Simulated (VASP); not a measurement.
# PbO (P-1) in VASP: single point with PBE

Aim: the single point of PbO with PBE.

All numbers are computed with VASP 6.6.1; they aren't measurements. Logs are shortened: lines on timing, memory, paths and dates and some standing lists are left out, and cuts for length are marked.

### 1 The cell of the first run

The typed cell holds 4 atoms: a = 3.802 Å, b = 3.811 Å, c = 4.885 Å, α = 89.54°, β = 88.84°, γ = 90.01°.

### 2 Single point, PBE (strained and its atoms moved)

Input file INCAR:

```
SYSTEM = PbO
PREC = Accurate
ENCUT = 520
EDIFF = 1E-6
ISMEAR = 0
SIGMA = 0.02
LREAL = .False.
LASPH = .True.
NELM = 60
ALGO = Normal
ISIF = 2
LWAVE = .False.
LCHARG = .True.
GGA = PE
LELF = .True.
LVHAR = .True.
NBANDS = 28
```

Input file KPOINTS:

```
Automatic mesh
0
Gamma
  8 8 6
  0 0 0
```

Input file POSCAR:

```
PbO
1.0
    3.8017918080     -0.0003974400      0.0387106560
   -0.0003974400      3.8112906240      0.0155399040
    0.0489142800      0.0196360200      4.8852007200
Pb O
2 2
Direct
   -0.0015981145      0.4975677000      0.2403430088
    0.5015981145      0.0024323000      0.7596569912
    0.0037452700      0.0045091023      0.0041300237
    0.4962547300      0.4954908977     -0.0041300237
```

Potentials or basis: VASP PAW PBE potentials, release 64 (Pb_d, O).

On the command line:

```console
> cat potpaw_PBE.64/Pb_d/POTCAR potpaw_PBE.64/O/POTCAR > POTCAR
> mpirun -np 1 vasp_std > vasp.out
```

OUTCAR:

```text
SYSTEM = PbO
   PREC = Accurate
   ENCUT = 520
   EDIFF = 1E-6
   ISMEAR = 0
   LREAL = .False.
   LASPH = .True.
   NELM = 60
   ISIF = 2
   GGA = PE

 ion  position               nearest neighbor table
   1  0.998  0.498  0.240-   3 2.21   4 2.22   3 2.24   4 2.27   2 3.55   2 3.55   2 3.59   2 3.59
                             2 3.65   2 3.69   2 3.71   2 3.75
   2  0.502  0.002  0.760-   4 2.21   3 2.22   4 2.24   3 2.27   1 3.55   1 3.55   1 3.59   1 3.59
                             1 3.65   1 3.69   1 3.71   1 3.75
   3  0.004  0.005  0.004-   1 2.21   2 2.22   1 2.24   2 2.27
   4  0.496  0.495  0.996-   2 2.21   1 2.22   2 2.24   1 2.27

  LATTYP: Found a triclinic cell.
 ALAT       =     6.1296783782
 B/A-ratio  =     0.6202591179
 C/A-ratio  =     0.6217817788
 COS(alpha) =     0.0001672935
 COS(beta)  =     0.0065558468
 COS(gamma) =     0.6041654073

  Lattice vectors:

 A1 = (   3.7528775280,  -0.0200334600,  -4.8464900640)
 A2 = (   3.8017918080,  -0.0003974400,   0.0387106560)
 A3 = (   0.0003974400,  -3.8112906240,  -0.0155399040)

Analysis of symmetry for initial positions (statically):
=====================================================================
 Subroutine PRICEL returns:
 Original cell was already a primitive cell.

 Routine SETGRP: Setting up the symmetry group for a
 triclinic supercell.

 Subroutine GETGRP returns: Found  2 space group operations
 (whereof  1 operations were pure point group operations)
 out of a pool of  2 trial point group operations.

The static configuration has the point symmetry C_1 .
 The point group associated with its full space group is S_2 .

Analysis of symmetry for dynamics (positions and initial velocities):
=====================================================================
 Subroutine PRICEL returns:
 Original cell was already a primitive cell.

 Routine SETGRP: Setting up the symmetry group for a
 triclinic supercell.

 Subroutine GETGRP returns: Found  2 space group operations
 (whereof  1 operations were pure point group operations)
 out of a pool of  2 trial point group operations.

The dynamic configuration has the point symmetry C_1 .
 The point group associated with its full space group is S_2 .

 Subroutine INISYM returns: Found  2 space group operations
 (whereof  1 operations are pure point group operations),
 and found     1 'primitive' translations

----------------------------------------------------------------------------------------

                                     Primitive cell

  volume of cell :      70.7769

  direct lattice vectors                    reciprocal lattice vectors
     3.801791808 -0.000397440  0.038710656     0.263060692  0.000038172 -0.002634114
    -0.000397440  3.811290624  0.015539904     0.000038172  0.262382618 -0.001055027
     0.048914280  0.019636020  4.885200720    -0.002084632 -0.000834946  0.204724109

  length of vectors
     3.801988904  3.811322325  4.885485058     0.263073882  0.262384741  0.204736424

  position of ions in fractional coordinates (direct lattice)
     0.998401886  0.497567700  0.240343009
     0.501598114  0.002432300  0.759656991
     0.003745270  0.004509102  0.004130024
     0.496254730  0.495490898  0.995869976

  ion indices of the primitive-cell ions
   primitive index   ion index
                 1           1
                 2           2
                 3           3
                 4           4

----------------------------------------------------------------------------------------

 KPOINTS: Automatic mesh

Automatic generation of k-mesh.
 Grid dimensions read from file:
 generate k-points for:    8    8    6

 Generating k-lattice:

  Cartesian coordinates                     Fractional coordinates (reciprocal lattice)
     0.032882586  0.000004772 -0.000329264     0.125000000  0.000000000  0.000000000
     0.000004772  0.032797827 -0.000131878    -0.000000000  0.125000000  0.000000000
    -0.000347439 -0.000139158  0.034120685     0.000000000  0.000000000  0.166666667

  Length of vectors
     0.032884235  0.032798093  0.034122737

  Shift w.r.t. Gamma in fractional coordinates (k-lattice)
     0.000000000  0.000000000  0.000000000

 Subroutine IBZKPT returns following result:
 ===========================================

 Found    196 irreducible k-points:

 Following reciprocal coordinates:
            Coordinates               Weight
  0.000000  0.000000  0.000000      1.000000
  0.125000  0.000000  0.000000      2.000000
  0.250000  0.000000  0.000000      2.000000
  0.375000  0.000000  0.000000      2.000000
  0.500000  0.000000  0.000000      1.000000
 -0.000000  0.125000 -0.000000      2.000000
[... 16 lines left out ...]
  0.125000  0.375000 -0.000000      2.000000
  0.250000  0.375000 -0.000000      2.000000
 [... further k-points ...]
   k-points           NKPTS =    196   k-points in BZ     NKDIM =    196   number of bands    NBANDS=     28
   number of dos      NEDOS =    301   number of ions     NIONS =      4
   total plane-waves  NPLWV =  28224
   dimension x,y,z NGX =    28 NGY =   28 NGZ =   36
   dimension x,y,z NGXF=    56 NGYF=   56 NGZF=   72
   ions per type =               2   2
   NGX,Y,Z   is equivalent  to a cutoff of  12.24, 12.21, 12.25 a.u.
   NGXF,Y,Z  is equivalent  to a cutoff of  24.49, 24.43, 24.50 a.u.
 SYSTEM =  PbO
   PREC   = accura    normal or accurate (medium, high low for compatibility)
   ISTART =      0    job   : 0-new  1-cont  2-samecut
   ICHARG =      2    charge: 1-file 2-atom 10-const
   ISPIN  =      1    spin polarized calculation?
   LNONCOLLINEAR =      F non collinear calculations
   LSORBIT =      F    spin-orbit coupling
   LASPH  =      T    aspherical Exc in radial PAW
   ENCUT  =  520.0 eV  38.22 Ry    6.18 a.u.   7.07  7.09  9.08*2*pi/ulx,y,z
   NELM   =     60;   NELMIN=  2; NELMDL= -5     # of ELM steps
   EDIFF  = 0.1E-05   stopping-criterion for ELM
   LREAL  =      F    real-space projection
   EDIFFG = 0.1E-04   stopping-criterion for IOM
   NSW    =      0    number of steps for IOM
   IBRION =     -1    ionic relax: 0-MD 1-quasi-New 2-CG
   NFREE  =      0    steps in history (QN), initial steepest desc. (CG)
   ISIF   =      2    stress and relaxation
   ISYM   =      2    0-nonsym 1-usesym 2-fastsym
   POTIM  = 0.5000    time-step for ionic-motion
   TEBEG  =    0.0;   TEEND  =   0.0 temperature during run
   PSTRESS=    0.0 pullay stress
   NELECT =      40.0000    total number of electrons
   NUPDOWN=      -1.0000    fix difference up-down
   EMIN   =  10.00;   EMAX   =-10.00  energy-range for DOS
   EFERMI =   0.00;   METHOD = LEGACY
   ISMEAR =     0;   SIGMA  =   0.02  broadening in eV -4-tet -1-fermi 0-gaus
   EFERMI_NEDOS =   21; number of points for ismear=-14 and -15
   IALGO  =     38    algorithm
   IMIX   =      4    mixing-type and parameters
     AMIX     =   0.40;   BMIX     =  1.00
     AMIX_MAG =   1.60;   BMIX_MAG =  1.00
  volume/ion in A,a.u.               =      17.69       119.41
  Fermi-wavevector in a.u.,A,eV,Ry     =   1.353519  2.557780 24.926060  1.832014
  Thomas-Fermi vector in A             =   2.480768
   LORBIT       =      0    0 simple, 1 ext, 2 COOP (PROOUT), +10 PAW based schemes
   GGA     = PE    functional components
   LHFCALC =     F    Hartree Fock is set to
   AEXX    =    0.0000 exact exchange contribution
   IVDW    =     0    specifies the selected vdW correction
   LEPSILON=     F    determine dielectric tensor
   LRPA    =     F    only Hartree local field effects (RPA)
 non-spin polarized calculation
 Gauss-broadening in eV      SIGMA  =   0.02
  energy-cutoff  :      520.00
  volume of cell :       70.78
 maximum number of plane-waves:      1923
   NGX = 15   NGY = 15   NGZ = 19

 number of electron      40.0000000 magnetization

 Free energy of the ion-electron system (eV)
  ---------------------------------------------------
  ext. energy  EPLUGINS =         0.00000000
  ---------------------------------------------------
  free energy    TOTEN  =       -20.87429214 eV

  energy without entropy =      -20.87429214  energy(sigma->0) =      -20.87429214

 E-fermi :   6.9082     XC(G=0): -10.4433

 val. band max:        6.7701552530   @ k =   0.0000   0.0000   0.0000
 cond. band min:       7.5924291425   @ k =   0.5000   0.5000  -0.0000
 fundamental gap:      0.8222738895
 Fermi energy:         6.9081824516

 k-point     1 :       0.0000    0.0000    0.0000
  band No.  band energies     occupation
      1     -12.9386      2.00000
      2     -12.0510      2.00000
      3      -9.7109      2.00000
      4      -9.7020      2.00000
      5      -9.6255      2.00000
      6      -9.6074      2.00000
[... 20 lines left out ...]
     27      14.2939      0.00000
     28      14.7218      0.00000

 k-point     2 :       0.1250    0.0000    0.0000
  band No.  band energies     occupation
      1     -12.8910      2.00000
      2     -12.0733      2.00000
      3      -9.6992      2.00000
      4      -9.6923      2.00000
      5      -9.6092      2.00000
      6      -9.5878      2.00000
[... 20 lines left out ...]
     27      14.5134      0.00000
     28      15.9652      0.00000

 k-point     3 :       0.2500    0.0000    0.0000
  band No.  band energies     occupation
      1     -12.7633      2.00000
      2     -12.1425      2.00000
      3      -9.6667      2.00000
      4      -9.6639      2.00000
      5      -9.5712      2.00000
      6      -9.5329      2.00000
[... 20 lines left out ...]
     27      14.8101      0.00000
     28      18.0853      0.00000

 k-point     4 :       0.3750    0.0000    0.0000
  band No.  band energies     occupation
      1     -12.5932      2.00000
      2     -12.2576      2.00000
      3      -9.6231      2.00000
      4      -9.6197      2.00000
      5      -9.5559      2.00000
      6      -9.5264      2.00000
[... 20 lines left out ...]
     27      15.2656      0.00000
     28      17.2681      0.00000

 k-point     5 :       0.5000    0.0000    0.0000
  band No.  band energies     occupation
      1     -12.4431      2.00000
      2     -12.3859      2.00000
      3      -9.5869      2.00000
      4      -9.5743      2.00000
      5      -9.5702      2.00000
      6      -9.5691      2.00000
[... 20 lines left out ...]
     27      16.0168      0.00000
     28      16.0295      0.00000

 k-point     6 :      -0.0000    0.1250   -0.0000
  band No.  band energies     occupation
      1     -12.8889      2.00000
      2     -12.0707      2.00000
      3      -9.6998      2.00000
      4      -9.6912      2.00000
      5      -9.6135      2.00000
      6      -9.5886      2.00000
[... 463 lines left out ...]
      5      -9.5685      2.00000
      6      -9.5209      2.00000
[... 20 lines left out ...]
     27      16.0601      0.00000
     28      17.1278      0.00000

 k-point    22 :       0.0000    0.3750   -0.0000
  band No.  band energies     occupation
      1     -12.5810      2.00000
      2     -12.2428      2.00000
      3      -9.6244      2.00000
      4      -9.6162      2.00000
      5      -9.5626      2.00000
      6      -9.5249      2.00000
[... 20 lines left out ...]
     27      15.3020      0.00000
     28      17.2437      0.00000

 k-point    23 :       0.1250    0.3750   -0.0000
  band No.  band energies     occupation
      1     -12.5578      2.00000
      2     -12.2479      2.00000
      3      -9.6317      2.00000
      4      -9.5815      2.00000
      5      -9.5554      2.00000
      6      -9.5210      2.00000
[... 20 lines left out ...]
     27      16.2415      0.00000
     28      16.3444      0.00000

 k-point    24 :       0.2500    0.3750   -0.0000
  band No.  band energies     occupation
      1     -12.4994      2.00000
      2     -12.2669      2.00000
      3      -9.5924      2.00000
      4      -9.5627      2.00000
      5      -9.5402      2.00000
      6      -9.5112      2.00000
[... 20 lines left out ...]
     27      15.2801      0.00000
     28      16.4253      0.00000

 [... further k-points ...]
[... 5 lines left out ...]
  --------------------------------------------------------------------------------------
  -------------------------------------------------------------------------------------
  Total        7.7741129      8.6184629      6.1475276      0.0230541      0.2351187     -0.7995848
  in kB      175.9827186    195.0962825    139.1616803      0.5218754      5.3223860    -18.1002150
  external PRESSURE =     170.0802271 kB  Pullay stress =       0.0000000 kB

 VOLUME and BASIS-vectors are now :
 -----------------------------------------------------------------------------
  energy-cutoff  :      520.00
  volume of cell :       70.78
      direct lattice vectors                 reciprocal lattice vectors
     3.801791808 -0.000397440  0.038710656     0.263060692  0.000038172 -0.002634114
    -0.000397440  3.811290624  0.015539904     0.000038172  0.262382618 -0.001055027
     0.048914280  0.019636020  4.885200720    -0.002084632 -0.000834946  0.204724109

 POSITION                                       TOTAL-FORCE (eV/Angst)
 -----------------------------------------------------------------------------------
      3.80727      1.90070      1.22050        -0.229665      0.129960      1.783950
      1.94413      0.02399      3.73053         0.229665     -0.129960     -1.783950
      0.01444      0.01727      0.02039        -0.349319     -0.261437     -0.154747
      1.93517      1.90782      4.89193         0.349319      0.261437      0.154747
 -----------------------------------------------------------------------------------
    total drift:                               -0.000000     -0.000000     -0.000000

  FREE ENERGIE OF THE ION-ELECTRON SYSTEM (eV)
  ---------------------------------------------------
  free  energy   TOTEN  =       -20.8742921420 eV

  energy  without entropy=      -20.8742921420  energy(sigma->0) =      -20.87429214
```

Wall time 2.7 min (1 thread of Intel Xeon Platinum 8559C (Emerald Rapids), shared host); peak memory 0.4 GiB.

Results:

- Free energy: -20.8743 eV
- Pressure: 17.0 GPa
- Largest force: 1.803 eV/Å
- Band gap on the k mesh: 0.82 eV (least direct gap 2.40 eV)

Forces in eV/Å, atoms in the order of the input:
```
Pb  -0.230  0.130  1.784
Pb   0.230 -0.130 -1.784
O   -0.349 -0.261 -0.155
O    0.349  0.261  0.155
```

Caveat: the cell differs from its parent crystal (strained and its atoms moved); the stress differs along the axes, from 14 to 20 GPa; spin-orbit coupling is left out, which moves the levels of the heavy elements; forces of over 1 eV/Å act on the atoms, so gaps and moduli don't describe the material at rest.
